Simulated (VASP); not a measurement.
# Cl2: relaxation of the atoms with PBEsol

System: Cl2, in a box.

```
Cl
1.0
    10.00000    0.00000    0.00000
     0.00000   10.50000    0.00000
     0.00000    0.00000   11.00000
Cl
2
Direct
  0.50000 0.50000 0.40955
  0.50000 0.50000 0.59045
```

- Program: VASP 6.6.1
- Task: relaxation of the atoms
- Functional: PBEsol
- Potentials or basis: VASP PAW PBE potentials, release 64 (Cl)
- Cutoff: 450 eV
- k mesh: 1 × 1 × 1
- Occupations: gaussian, width 0.01 eV
- Spin: no spin polarisation
- Dipole correction: no
- Further INCAR settings: ALGO = Normal; EDIFF = 1e-07; NELMDL = -8; IBRION = 2; EDIFFG = -0.004; NSW = 80

```json
{
  "Energy gained by relaxing": "0.5 meV/atom",
  "Ionic steps": "3",
  "Gap between the frontier levels": "3.12 eV"
}
```

The path:
```
step  energy change (eV)  largest force (eV/Å)  pressure (GPa)
   1              0.0000                0.1933           -0.02
   2             -0.0002                0.1784            0.01
   3             -0.0010                0.0003            0.00
```

Final structure:
```
Cl
1.0
    10.00000    0.00000    0.00000
     0.00000   10.50000    0.00000
     0.00000    0.00000   11.00000
Cl
2
Direct
  0.50000 0.50000 0.41000
  0.50000 0.50000 0.59000
```

Levels at points of the mesh, in eV from the valence-band top:
```csv
k point,band 3,band 4,band 5,band 6,band 7,band 8,band 9,band 10,band 11
"(0.00, 0.00, 0.00)",-4.76,-2.76,-2.76,0.00,0.00,3.12,6.66,7.85,7.96
```

It took 3.8 min on 1 thread of Intel Xeon 8481C, on a shared host, peak memory 0.86 GiB.

Caveat: the PAW data sets were made with another functional, which shifts forces and pressure a little.
